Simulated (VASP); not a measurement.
The system is ScPt3.

```xyz
4
Lattice="3.9580 0.0000 0.0000 0.0000 3.9580 0.0000 0.0000 0.0000 3.9580" Properties=species:S:1:pos:R:3 pbc="T T T"
Sc    0.0000    0.0000    0.0000
Pt    0.0000    1.9790    1.9790
Pt    1.9790    0.0000    1.9790
Pt    1.9790    1.9790    0.0000
```

Program: VASP 6.6.1. Alike in all runs: task single point; no spin polarisation; cell as given; k mesh 6 × 6 × 6; cutoff (eV) 500; smearing gaussian 0.1 eV.

Task: Order these runs on this cell by their pressure, lowest first.
A. level PBEsol; potentials or basis VASP PAW PBE potentials, release 64 (Sc_sv, Pt)
B. level LDA; potentials or basis VASP PAW LDA potentials, release 64 (Sc_sv, Pt)
C. level BLYP; potentials or basis VASP PAW PBE potentials, release 64 (Sc_sv, Pt)

Result: B (-5.4 GPa), A (-1.1 GPa), C (20.4 GPa).

Caveats: the PAW data sets were made with another functional, which shifts forces and pressure a little (at least some runs); the cell stands under tension (at least some runs); the cell stands under pressure (at least some runs).

Wall time of the runs with 4 atoms in the input: PBEsol single point, 19 s on one MPI rank of Intel Xeon 8481C; LDA single point, 27 s on one MPI rank of AMD EPYC (Zen 3); BLYP single point, 61 s on one MPI rank of Intel Xeon 8481C. The times give a sense of scale, and aren't a controlled comparison. The hosts were shared with other jobs.
